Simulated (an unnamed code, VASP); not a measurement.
**HgSe: VASP beside the unnamed code**

```
Hg Se
1.0
     0.00000    3.01562    3.01562
     3.01562    0.00000    3.01562
     3.01562    3.01562    0.00000
Hg Se
1 1
Direct
  0.00000 0.00000 0.00000
  0.75000 0.75000 0.75000
```

Change from the starting cell: volume scaled by 0.98, crystal datasets.

Alike in both runs: task electric field gradients; functional PBEsol; k mesh 8 × 8 × 8; occupations fermi-dirac, width 0.01 eV; no spin polarisation.

```csv
,VASP,unnamed code
version,VASP 6.6.1,unnamed code
potentials or method,"VASP PAW PBE potentials, release 64 (Hg, Se), cutoff 400 eV","all-electron PAW with datasets made for the crystal, scalar-relativistic"
```

```tsv
	VASP	unnamed code	unnamed code less VASP
pressure (GPa)	3.3	3.0	-0.35
```

VASP's potentials were made for PBE, not for PBEsol. The unnamed code ran all-electron here, and VASP with PAW potentials.

Spin-orbit coupling is off throughout.

Time and hardware:

- unnamed code: 9.8 s of wall time on 1 thread of an Arm Neoverse V1, started by `dft run input.yaml --threads 1 --pin off --max-ram 3072MiB --backend cpu --events-out ev --progress --plain --runs-dir out`.

Each time is that of a single run on a host shared with other jobs, which can slow it. A time includes anything else that the run computed. The unnamed code was a development build.
